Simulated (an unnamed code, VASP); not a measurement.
## MnS: VASP beside the unnamed code

```
Mn S
1.0
     0.00000    2.60450    2.60450
     2.60450    0.00000    2.60450
     2.60450    2.60450    0.00000
Mn S
1 1
Direct
  0.00000 0.00000 0.00000
  0.50000 0.50000 0.50000
```

Alike in both runs: task single point; functional PBE; k mesh 5 × 5 × 5; occupations gaussian, width 0.05 eV; collinear spin; Hubbard terms Mn d U = 3.9 eV.

|  | VASP | unnamed code |
| --- | --- | --- |
| version | VASP 6.6.1 | unnamed code |
| potentials or method | VASP PAW PBE potentials, release 64 (Mn_pv, S) | scalar-relativistic, plane waves, PAW |
| plane-wave cutoff (eV) | 520 | 420 |
| valence electrons in the cell | 19 | 21 |

|  | VASP | unnamed code | unnamed code less VASP |
| --- | --- | --- | --- |
| gap on the k mesh at the Fermi level (eV) | 0.72 | 1.06 | +0.341 |
| least direct gap on the mesh (eV) | 2.64 | 2.45 | -0.181 |
| pressure (GPa) | 4.3 | 5.1 | +0.73 |
| net moment per atom (μB) | 2.50 | 2.50 | 0.000 |
| size of the moment on the site where the two differ most (μB) | 4.59 | 4.50 | -0.092 |

Site moments also hang on the region over which each program counts them. The programs project onto different local orbitals, so the same U acts differently, and such runs can settle in different states. VASP's potentials hold 19 valence electrons a cell and the unnamed code's 21, so a difference there can come from the potentials and not from the codes.

Cost of the runs:

|  | VASP | unnamed code |
| --- | --- | --- |
| wall time | not given | 1.3 s |
| run on | 1 core | 2 threads |
| processor | Intel Xeon 6975P-C (Granite Rapids) | Arm Neoverse V1 |
| launch command | `mpirun -np 1 vasp_std > vasp.out` | `dft run input.yaml --threads 2 --pin off --max-ram 5120MiB --backend cpu --events-out ev --progress --plain --runs-dir out` |

Each run was timed once on a shared host, so it is rough. A time includes anything else that the run computed. The unnamed code was a development build.
